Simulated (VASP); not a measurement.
# BP (R3m) in VASP: a series of runs

The runs below take BP through single point, with PBEsol.

Everything below comes from runs of VASP 6.6.1. Logs are shortened: lines on timing, memory, paths and dates and some standing lists are left out, and cuts for length are marked.

### Step 1. The cell of the first run

Symmetry: R3m, No. 160, trigonal system. The conventional cell has a = 3.228 Å, b = 3.228 Å, c = 7.782 Å, α = 90.00°, β = 90.00°, γ = 120.00°. Within 2.6 Å of B (site symmetry 3m) lie 4 P at 1.95 to 1.97 Å. Within 2.6 Å of P (site symmetry 3m) lie 4 B at 1.95 to 1.97 Å.

### Step 2. Single point, PBEsol (strained cell)

INCAR

```
ALGO     = Normal         # electronic algorithm
EDIFF    = 1E-6           # SCF threshold, eV
ENCUT    = 500            # plane-wave cutoff, eV
GGA      = PS             # functional
GGA_COMPAT= F            
ISIF     = 2              # what is computed and relaxed
ISMEAR   = 0              # smearing method
LASPH    = T              # aspherical terms in the spheres
LCHARG   = F              # write CHGCAR
LREAL    = F              # projectors in reciprocal space
LWAVE    = F              # write WAVECAR
NBANDS   = 11             # bands
NELM     = 120            # most SCF steps
PREC     = Accurate       # precision mode
SIGMA    = 0.02           # smearing width, eV
```

KPOINTS

```
k-points
0
Gamma
  9 9 9
```

POSCAR

```
BP
1.0
   -0.0241081024      2.2586278433      2.2586278433
    2.2586278433     -0.0241081024      2.2586278433
    2.2586278433      2.2586278433     -0.0241081024
B P
1 1
Direct
   -0.0004781518     -0.0004781518     -0.0004781518
    0.2504781518      0.2504781518      0.2504781518
```

Potentials or basis: VASP PAW PBE potentials, release 64 (B, P).

Launch:

```sh
> cat potpaw_PBE.64/B/POTCAR potpaw_PBE.64/P/POTCAR > POTCAR
> mpirun -np 1 vasp_std > vasp.out
```

OUTCAR:

```text
EDIFF = 1E-6
   ENCUT = 500
   GGA = PS
   ISIF = 2
   ISMEAR = 0
   LASPH = T
   LREAL = F
   NELM = 120
   PREC = Accurate

 ion  position               nearest neighbor table
   1  1.000  1.000  1.000-   2 1.95   2 1.97   2 1.97   2 1.97
   2  0.250  0.250  0.250-   1 1.95   1 1.97   1 1.97   1 1.97

  LATTYP: Found a trigonal (rhomboedric) cell.
 ALAT       =     3.1942731051
 COS(alpha) =     0.4892983447

  Lattice vectors:

 A1 = (  -0.0241081024,   2.2586278433,   2.2586278433)
 A2 = (   2.2586278433,  -0.0241081024,   2.2586278433)
 A3 = (   2.2586278433,   2.2586278433,  -0.0241081024)

Analysis of symmetry for initial positions (statically):
=====================================================================
 Subroutine PRICEL returns:
 Original cell was already a primitive cell.

 Routine SETGRP: Setting up the symmetry group for a
 trigonal (rhombohedral) supercell.

 Subroutine GETGRP returns: Found  6 space group operations
 (whereof  6 operations were pure point group operations)
 out of a pool of 12 trial point group operations.

The static configuration has the point symmetry C_3v.

Analysis of symmetry for dynamics (positions and initial velocities):
=====================================================================
 Subroutine PRICEL returns:
 Original cell was already a primitive cell.

 Routine SETGRP: Setting up the symmetry group for a
 trigonal (rhombohedral) supercell.

 Subroutine GETGRP returns: Found  6 space group operations
 (whereof  6 operations were pure point group operations)
 out of a pool of 12 trial point group operations.

The dynamic configuration has the point symmetry C_3v.

 Subroutine INISYM returns: Found  6 space group operations
 (whereof  6 operations are pure point group operations),
 and found     1 'primitive' translations

----------------------------------------------------------------------------------------

                                     Primitive cell

  volume of cell :      23.4133

  direct lattice vectors                    reciprocal lattice vectors
    -0.024108102  2.258627843  2.258627843    -0.217860168  0.220210649  0.220210649
     2.258627843 -0.024108102  2.258627843     0.220210649 -0.217860168  0.220210649
     2.258627843  2.258627843 -0.024108102     0.220210649  0.220210649 -0.217860168

  length of vectors
     3.194273105  3.194273105  3.194273105     0.380063827  0.380063827  0.380063827

  position of ions in fractional coordinates (direct lattice)
     0.999521848  0.999521848  0.999521848
     0.250478152  0.250478152  0.250478152

  ion indices of the primitive-cell ions
   primitive index   ion index
                 1           1
                 2           2

----------------------------------------------------------------------------------------

 KPOINTS: k-points

Automatic generation of k-mesh.
 Grid dimensions read from file:
 generate k-points for:    9    9    9

 Generating k-lattice:

  Cartesian coordinates                     Fractional coordinates (reciprocal lattice)
    -0.024206685  0.024467850  0.024467850     0.111111111 -0.000000000 -0.000000000
     0.024467850 -0.024206685  0.024467850    -0.000000000  0.111111111 -0.000000000
     0.024467850  0.024467850 -0.024206685    -0.000000000 -0.000000000  0.111111111

  Length of vectors
     0.042229314  0.042229314  0.042229314

  Shift w.r.t. Gamma in fractional coordinates (k-lattice)
     0.000000000  0.000000000  0.000000000

 Subroutine IBZKPT returns following result:
 ===========================================

 Found     85 irreducible k-points:

 Following reciprocal coordinates:
            Coordinates               Weight
  0.000000  0.000000  0.000000      1.000000
  0.111111  0.000000  0.000000      6.000000
  0.222222  0.000000  0.000000      6.000000
  0.333333  0.000000  0.000000      6.000000
  0.444444  0.000000  0.000000      6.000000
  0.111111  0.111111  0.000000      6.000000
[... 16 lines left out ...]
 -0.333333  0.333333  0.000000      6.000000
  0.444444  0.444444  0.000000      6.000000
 [... further k-points ...]
   k-points           NKPTS =     85   k-points in BZ     NKDIM =     85   number of bands    NBANDS=     11
   number of dos      NEDOS =    301   number of ions     NIONS =      2
   total plane-waves  NPLWV =  13824
   dimension x,y,z NGX =    24 NGY =   24 NGZ =   24
   dimension x,y,z NGXF=    48 NGYF=   48 NGZF=   48
   ions per type =               1   1
   NGX,Y,Z   is equivalent  to a cutoff of  12.49, 12.49, 12.49 a.u.
   NGXF,Y,Z  is equivalent  to a cutoff of  24.98, 24.98, 24.98 a.u.
 SYSTEM =  unknown system
   PREC   = accura    normal or accurate (medium, high low for compatibility)
   ISTART =      0    job   : 0-new  1-cont  2-samecut
   ICHARG =      2    charge: 1-file 2-atom 10-const
   ISPIN  =      1    spin polarized calculation?
   LNONCOLLINEAR =      F non collinear calculations
   LSORBIT =      F    spin-orbit coupling
   LASPH  =      T    aspherical Exc in radial PAW
   ENCUT  =  500.0 eV  36.75 Ry    6.06 a.u.   5.82  5.82  5.82*2*pi/ulx,y,z
   NELM   =    120;   NELMIN=  2; NELMDL= -5     # of ELM steps
   EDIFF  = 0.1E-05   stopping-criterion for ELM
   LREAL  =      F    real-space projection
   EDIFFG = 0.1E-04   stopping-criterion for IOM
   NSW    =      0    number of steps for IOM
   IBRION =     -1    ionic relax: 0-MD 1-quasi-New 2-CG
   NFREE  =      0    steps in history (QN), initial steepest desc. (CG)
   ISIF   =      2    stress and relaxation
   ISYM   =      2    0-nonsym 1-usesym 2-fastsym
   POTIM  = 0.5000    time-step for ionic-motion
   TEBEG  =    0.0;   TEEND  =   0.0 temperature during run
   PSTRESS=    0.0 pullay stress
   NELECT =       8.0000    total number of electrons
   NUPDOWN=      -1.0000    fix difference up-down
   EMIN   =  10.00;   EMAX   =-10.00  energy-range for DOS
   EFERMI =   0.00;   METHOD = LEGACY
   ISMEAR =     0;   SIGMA  =   0.02  broadening in eV -4-tet -1-fermi 0-gaus
   EFERMI_NEDOS =   21; number of points for ismear=-14 and -15
   IALGO  =     38    algorithm
   IMIX   =      4    mixing-type and parameters
     AMIX     =   0.40;   BMIX     =  1.00
     AMIX_MAG =   1.60;   BMIX_MAG =  1.00
  volume/ion in A,a.u.               =      11.71        79.00
  Fermi-wavevector in a.u.,A,eV,Ry     =   1.144504  2.162800 17.822141  1.309890
  Thomas-Fermi vector in A             =   2.281196
   LORBIT       =      0    0 simple, 1 ext, 2 COOP (PROOUT), +10 PAW based schemes
   GGA     = PS    functional components
   LHFCALC =     F    Hartree Fock is set to
   AEXX    =    0.0000 exact exchange contribution
   IVDW    =     0    specifies the selected vdW correction
   LEPSILON=     F    determine dielectric tensor
   LRPA    =     F    only Hartree local field effects (RPA)
 non-spin polarized calculation
 Gauss-broadening in eV      SIGMA  =   0.02
  energy-cutoff  :      500.00
  volume of cell :       23.41
 maximum number of plane-waves:       606
   NGX = 11   NGY = 11   NGZ = 11

 number of electron       8.0000000 magnetization

 Free energy of the ion-electron system (eV)
  ---------------------------------------------------
  ext. energy  EPLUGINS =         0.00000000
  ---------------------------------------------------
  free energy    TOTEN  =       -13.66620006 eV

  energy without entropy =      -13.66620006  energy(sigma->0) =      -13.66620006

 E-fermi :   7.6478     XC(G=0): -11.0368

 val. band max:        7.4708392337   @ k =   0.0000   0.0000   0.0000
 cond. band min:       8.5097883868   @ k =   0.4444   0.4444   0.0000
 fundamental gap:      1.0389491531
 Fermi energy:         7.6477926017

 k-point     1 :       0.0000    0.0000    0.0000
  band No.  band energies     occupation
      1      -8.0989      2.00000
      2       7.3352      2.00000
      3       7.3352      2.00000
      4       7.4708      2.00000
      5      10.6479      0.00000
      6      10.6479      0.00000
      7      10.8949      0.00000
      8      14.7078      0.00000
      9      18.6146      0.00000
     10      19.4979      0.00000
     11      19.4979      0.00000

 k-point     2 :       0.1111    0.0000    0.0000
  band No.  band energies     occupation
      1      -7.8782      2.00000
      2       5.7776      2.00000
      3       6.9903      2.00000
      4       7.1016      2.00000
      5      11.1350      0.00000
      6      11.1789      0.00000
      7      11.3872      0.00000
      8      15.3223      0.00000
      9      18.6509      0.00000
     10      18.7247      0.00000
     11      19.3012      0.00000

 k-point     3 :       0.2222    0.0000    0.0000
  band No.  band energies     occupation
      1      -7.2270      2.00000
      2       3.1292      2.00000
      3       6.3851      2.00000
      4       6.4747      2.00000
      5      11.3887      0.00000
      6      11.9039      0.00000
      7      12.0971      0.00000
      8      16.6015      0.00000
      9      18.0933      0.00000
     10      18.2969      0.00000
     11      20.1504      0.00000

 k-point     4 :       0.3333    0.0000    0.0000
  band No.  band energies     occupation
      1      -6.1976      2.00000
      2       0.5844      2.00000
      3       5.9080      2.00000
      4       5.9753      2.00000
      5      11.2784      0.00000
      6      12.1277      0.00000
      7      12.2869      0.00000
      8      17.3419      0.00000
      9      19.0608      0.00000
     10      19.3533      0.00000
     11      20.6344      0.00000
[... 239 lines left out ...]
 k-point    22 :      -0.4444    0.3333   -0.0000
  band No.  band energies     occupation
      1      -3.5488      2.00000
      2      -0.6369      2.00000
      3       1.5239      2.00000
      4       3.8786      2.00000
      5       9.4542      0.00000
      6      12.4911      0.00000
      7      16.9673      0.00000
      8      17.5555      0.00000
      9      20.0200      0.00000
     10      21.3319      0.00000
     11      25.3283      0.00000

 k-point    23 :      -0.3333    0.3333    0.0000
  band No.  band energies     occupation
      1      -3.7108      2.00000
      2      -0.4443      2.00000
      3       0.9793      2.00000
      4       4.3807      2.00000
      5      10.0099      0.00000
      6      15.3412      0.00000
      7      15.8780      0.00000
      8      17.1570      0.00000
      9      17.7441      0.00000
     10      19.1655      0.00000
     11      25.8152      0.00000

 k-point    24 :       0.4444    0.4444    0.0000
  band No.  band energies     occupation
      1      -3.7471      2.00000
      2      -0.6103      2.00000
      3       3.2244      2.00000
      4       3.4036      2.00000
      5       8.5098      0.00000
      6       9.1914      0.00000
      7      19.0148      0.00000
      8      19.0909      0.00000
      9      22.2982      0.00000
     10      23.8276      0.00000
     11      25.4904      0.00000

 [... further k-points ...]

------------------------ aborting loop because EDIFF is reached ----------------------------------------

  FORCE on cell =-STRESS in cart. coord.  units (eV):
  Direction    XX          YY          ZZ          XY          YZ          ZX
  --------------------------------------------------------------------------------------
  -------------------------------------------------------------------------------------
  Total       -0.3162118     -0.3162118     -0.3162118      0.2856264      0.2856264      0.2856264
  in kB      -21.6384730    -21.6384730    -21.6384730     19.5455030     19.5455030     19.5455030
  external PRESSURE =     -21.6384730 kB  Pullay stress =       0.0000000 kB

 VOLUME and BASIS-vectors are now :
 -----------------------------------------------------------------------------
  energy-cutoff  :      500.00
  volume of cell :       23.41
      direct lattice vectors                 reciprocal lattice vectors
    -0.024108102  2.258627843  2.258627843    -0.217860168  0.220210649  0.220210649
     2.258627843 -0.024108102  2.258627843     0.220210649 -0.217860168  0.220210649
     2.258627843  2.258627843 -0.024108102     0.220210649  0.220210649 -0.217860168

 POSITION                                       TOTAL-FORCE (eV/Angst)
 -----------------------------------------------------------------------------------
      4.49100      4.49100      4.49100        -0.000713     -0.000713     -0.000713
      1.12544      1.12544      1.12544         0.000713      0.000713      0.000713
 -----------------------------------------------------------------------------------
    total drift:                                0.000017      0.000017      0.000017

  FREE ENERGIE OF THE ION-ELECTRON SYSTEM (eV)
  ---------------------------------------------------
  free  energy   TOTEN  =       -13.6662000587 eV

  energy  without entropy=      -13.6662000587  energy(sigma->0) =      -13.66620006
```

Run time: 24 s. Hardware: 1 thread of Intel Xeon 8259CL, shared host; peak memory 0.15 GiB.

What came out:

- Free energy: -13.6662 eV
- Pressure: -2.2 GPa
- Band gap on the k mesh: 1.04 eV (least direct gap 3.18 eV)

Stress tensor (GPa, compression positive):
```
-2.16  1.95  1.95
 1.95 -2.16  1.95
 1.95  1.95 -2.16
```

Caveat: the cell differs from its parent crystal (strained cell); the PAW data sets were made with another functional, which shifts forces and pressure a little.

### Step 3. Single point, PBEsol (strained cell)

INCAR

```
SYSTEM = BP
PREC = Accurate
ENCUT = 500
EDIFF = 1E-6
ISMEAR = 0
SIGMA = 0.02
LREAL = .FALSE.
LASPH = .TRUE.
NELM = 120
ALGO = Normal
ISIF = 2
LWAVE = .FALSE.
LCHARG = .TRUE.
GGA = PS
LELF = .TRUE.
LVHAR = .TRUE.
NBANDS = 11
GGA_COMPAT = .FALSE.
```

KPOINTS

```
regular mesh
0
G
  9 9 9
  0 0 0
```

POSCAR

```
BP
1.0
   -0.0079071004      2.2748288452      2.2748288452
    2.2748288452     -0.0079071004      2.2748288452
    2.2748288452      2.2748288452     -0.0079071004
B P
1 1
Direct
   -0.0001447383     -0.0001447383     -0.0001447383
    0.2501447383      0.2501447383      0.2501447383
```

Potentials or basis: VASP PAW PBE potentials, release 64 (B, P).

Launch:

```sh
> cat potpaw_PBE.64/B/POTCAR potpaw_PBE.64/P/POTCAR > POTCAR
> mpirun -np 1 vasp_std > vasp.out
```

OUTCAR:

```text
SYSTEM = BP
   PREC = Accurate
   ENCUT = 500
   EDIFF = 1E-6
   ISMEAR = 0
   LREAL = .FALSE.
   LASPH = .TRUE.
   NELM = 120
   ISIF = 2
   GGA = PS

 ion  position               nearest neighbor table
   1  1.000  1.000  1.000-   2 1.97   2 1.98   2 1.98   2 1.98
   2  0.250  0.250  0.250-   1 1.97   1 1.98   1 1.98   1 1.98

  LATTYP: Found a trigonal (rhomboedric) cell.
 ALAT       =     3.2171035221
 COS(alpha) =     0.4965210905

  Lattice vectors:

 A1 = (  -0.0079071004,   2.2748288452,   2.2748288452)
 A2 = (   2.2748288452,  -0.0079071004,   2.2748288452)
[... 513 lines left out ...]
      7      18.8287      0.00000
      8      18.8515      0.00000
      9      22.0318      0.00000
     10      23.6287      0.00000
     11      25.3221      0.00000

 [... further k-points ...]
[... 5 lines left out ...]
  --------------------------------------------------------------------------------------
  -------------------------------------------------------------------------------------
  Total       -0.5734820     -0.5734820     -0.5734820      0.0923903      0.0923903      0.0923903
  in kB      -38.8235951    -38.8235951    -38.8235951      6.2546407      6.2546407      6.2546407
  external PRESSURE =     -38.8235951 kB  Pullay stress =       0.0000000 kB

 VOLUME and BASIS-vectors are now :
 -----------------------------------------------------------------------------
  energy-cutoff  :      500.00
  volume of cell :       23.67
      direct lattice vectors                 reciprocal lattice vectors
    -0.007907100  2.274828845  2.274828845    -0.218654072  0.219416745  0.219416745
     2.274828845 -0.007907100  2.274828845     0.219416745 -0.218654072  0.219416745
     2.274828845  2.274828845 -0.007907100     0.219416745  0.219416745 -0.218654072

 POSITION                                       TOTAL-FORCE (eV/Angst)
 -----------------------------------------------------------------------------------
      4.54109      4.54109      4.54109        -0.000164     -0.000164     -0.000164
      1.13610      1.13610      1.13610         0.000164      0.000164      0.000164
 -----------------------------------------------------------------------------------
    total drift:                                0.000003      0.000003      0.000003

  FREE ENERGIE OF THE ION-ELECTRON SYSTEM (eV)
  ---------------------------------------------------
  free  energy   TOTEN  =       -13.6655639896 eV

  energy  without entropy=      -13.6655639896  energy(sigma->0) =      -13.66556399
```

stdout:

```text
POSCAR found type information on POSCAR B P
 POSCAR found :  2 types and       2 ions
 scaLAPACK will be used
 -----------------------------------------------------------------------------
|                                                                             |
|                                                                             |
|     You enforced a specific xc type in the INCAR file but a different       |
|     I HOPE YOU KNOW WHAT YOU ARE DOING!                                     |
|                                                                             |
 -----------------------------------------------------------------------------

 LDA part: xc-table for (Slater+PW92), standard interpolation
 POSCAR, INCAR and KPOINTS ok, starting setup
 FFT: planning ... GRIDC
 FFT: planning ... GRID_SOFT
 FFT: planning ... GRID
 WAVECAR not read
 entering main loop
```

Run time: 24 s. Hardware: 1 thread of Intel Xeon 8259CL, shared host; peak memory 0.15 GiB.

What came out:

```yaml
Free_energy: -13.6656 eV
Pressure: -3.9 GPa
Band_gap_on_the_k_mesh: 1.13 eV (least direct gap 3.28 eV)
```

Stress tensor (GPa, compression positive):
```
-3.88  0.63  0.63
 0.63 -3.88  0.63
 0.63  0.63 -3.88
```

Levels at points of the mesh, in eV from the valence-band top:
| k point | band 1 | band 2 | band 3 | band 4 | band 5 | band 6 | band 7 | band 8 | band 9 |
| --- | --- | --- | --- | --- | --- | --- | --- | --- | --- |
| (0.00, 0.00, 0.00) | -15.41 | -0.04 | -0.04 | 0.00 | 3.28 | 3.28 | 3.37 | 7.12 | 11.13 |

Caveat: the cell differs from its parent crystal (strained cell); the cell stands under tension; the PAW data sets were made with another functional, which shifts forces and pressure a little.

[end of part 1 of 2]
